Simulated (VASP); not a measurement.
## Ni2O3: single point with PBE

Crystal: Ni2O3.

```
Ni O
1.0
     4.57874    0.00000    0.00000
     0.00000    4.57874    0.00000
     0.00000    0.00000    4.57874
Ni O
4 6
Cartesian
  1.1447 1.1447 1.1447
  3.4341 3.4341 1.1447
  3.4341 1.1447 3.4341
  1.1447 3.4341 3.4341
  2.2894 0.0000 0.0000
  0.0000 2.2894 0.0000
  0.0000 0.0000 2.2894
  2.2894 2.2894 0.0000
  2.2894 0.0000 2.2894
  0.0000 2.2894 2.2894
```

```
Program             : VASP 6.6.1
Task                : single point
Functional          : PBE
Potentials or basis : VASP PAW PBE potentials, release 64 (Ni, O)
Cutoff              : 520 eV
k mesh              : 8 × 8 × 8
Occupations         : fermi-dirac, width 0.0612256 eV
Spin                : no spin polarisation
```

| Quantity | Value |
| --- | --- |
| Pressure | 0.4 GPa |
| Band gap on the k mesh | zero (band 38 reaches 5.97 eV, above the bottom of band 39 at 5.20 eV) |

Levels at points of the mesh, in eV from the Fermi level:
```csv
k point,band 36,band 37,band 38,band 39,band 40,band 41
"(0.00, 0.00, 0.00)",-0.79,-0.79,-0.79,1.13,1.13,1.13
"(0.50, 0.00, 0.00)",-1.01,-0.45,-0.45,0.35,0.35,0.76
"(0.50, 0.50, 0.00)",-1.18,-0.08,-0.08,0.06,0.06,0.63
"(0.50, 0.50, 0.50)",-1.19,-0.67,-0.67,-0.67,0.97,0.97
```

It took 3.2 min on 1 thread of Intel(R) Xeon(R) Platinum 8488C (Sapphire Rapids), on a shared host, peak memory 0.27 GiB.

Caveat: the run has no spin polarisation; semilocal functionals often make such compounds metallic where correlation or magnetic order opens a gap, which also shifts bond lengths. With open d or f shells a metallic result of PBE can be an artefact of self-interaction; +U or a hybrid may open a gap.
